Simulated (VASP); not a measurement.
Here is a VASP 6.6.1 calculation.

The input INCAR:

```
SYSTEM = Co
AGGAC    = 1.0          
AGGAX    = 1.0          
ALDAC    = 0.0          
ALDAX    = 1.0          
ALGO     = Normal         ! electronic algorithm
EDIFF    = 1E-6           ! SCF threshold, eV
ENCUT    = 600            ! plane-wave cutoff, eV
GGA      = B5             ! functional
GGA_COMPAT= .FALSE.      
ISIF     = 2              ! what is computed and relaxed
ISMEAR   = -1             ! smearing method
LASPH    = .TRUE.         ! aspherical terms in the spheres
LCHARG   = .TRUE.         ! write CHGCAR
LELF     = .TRUE.         ! ELF
LREAL    = .FALSE.        ! projectors in reciprocal space
LVHAR    = .TRUE.       
LWAVE    = .FALSE.        ! write WAVECAR
NBANDS   = 10             ! bands
NELM     = 120            ! most SCF steps
PREC     = Accurate       ! precision mode
SIGMA    = 0.1            ! smearing width, eV
```

KPOINTS

```
k-points
0
G
  17 17 17
  0 0 0
```

Contents of POSCAR:

```
Co
1.0
    0.0000000000      1.7544681297      1.7544681297
    1.7544681297      0.0000000000      1.7544681297
    1.7544681297      1.7544681297      0.0000000000
Co
1
Direct
    0.0000000000      0.0000000000      0.0000000000
```

Potentials or basis: VASP PAW PBE potentials, release 64 (Co).

Launch:

```console
$ cat potpaw_PBE.64/Co/POTCAR > POTCAR
$ mpirun -np 1 vasp_std > vasp.out
```

Q: What does it give for the pressure?

A: -0.2 GPa.

Q: Estimate the band gap on the k mesh.

A: Zero (an odd number of electrons rules out a gap without spin polarisation).

Caveat: the PAW data sets were made with another functional, which shifts forces and pressure a little; the run has no spin polarisation. Spin polarisation is off, so any magnetic state and its effect on volume and gap are missing.

Run time: the BLYP single point behind this needed 17 s (wall time) on one MPI rank of Intel Xeon Platinum 8488C (Sapphire Rapids). The host was shared with other jobs, which can slow a run.
